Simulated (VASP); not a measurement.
## MnSi: single point with LDA

MnSi:

```xyz
8
Lattice="4.4198 0.0000 0.0000 0.0000 4.4198 0.0000 0.0000 0.0000 4.4198" Properties=species:S:1:pos:R:3 pbc="T T T"
Mn    0.6083    0.6083    0.6083
Mn    1.6015    3.8114    2.8182
Mn    2.8182    1.6015    3.8114
Mn    3.8114    2.8182    1.6015
Si    3.7373    3.7373    3.7373
Si    2.8923    0.6825    1.5274
Si    1.5274    2.8923    0.6825
Si    0.6825    1.5274    2.8923
```

* Program: VASP 6.6.1
* Task: single point
* Functional: LDA
* Potentials or basis: VASP PAW LDA potentials, release 64 (Mn_pv, Si)
* Cutoff: 500 eV
* k mesh: 8 × 8 × 8
* Occupations: gaussian, width 0.05 eV
* Spin: no spin polarisation
* Dipole correction: no
* Further INCAR settings: ALGO = Normal; EDIFF = 1e-06; NBANDS = 44

* Pressure: 0.3 GPa
* Largest force: 0.020 eV/Å
* Band gap on the k mesh: zero (bands 34 and 35 overlap by 0.51 eV)

Forces on the atoms (eV/Å):
```
Mn   0.011  0.011  0.011
Mn  -0.011 -0.011  0.011
Mn   0.011 -0.011 -0.011
Mn  -0.011  0.011 -0.011
Si   0.000  0.000  0.000
Si   0.000  0.000  0.000
Si   0.000  0.000  0.000
Si   0.000  0.000  0.000
```

Levels at points of the mesh, in eV from the Fermi level:
```tsv
k point	band 31	band 32	band 33	band 34	band 35	band 36	band 37	band 38
(0.00, 0.00, 0.00)	-1.70	0.23	0.23	0.23	0.40	0.40	1.36	1.36
(0.50, 0.00, 0.00)	-0.85	-0.85	0.03	0.03	0.50	0.50	0.78	0.78
(0.50, 0.50, 0.00)	-0.91	-0.91	-0.62	-0.62	0.05	0.05	1.28	1.28
(0.50, 0.50, 0.50)	-0.43	-0.43	-0.15	-0.15	-0.15	-0.15	1.09	1.09
```

Run time: 71 s on 1 thread of Intel(R) Xeon(R) Processor (Emerald Rapids), on a shared host, peak memory 0.23 GiB.

Caveat: the run has no spin polarisation. Spin polarisation is off, so any magnetic state and its effect on volume and gap are missing.
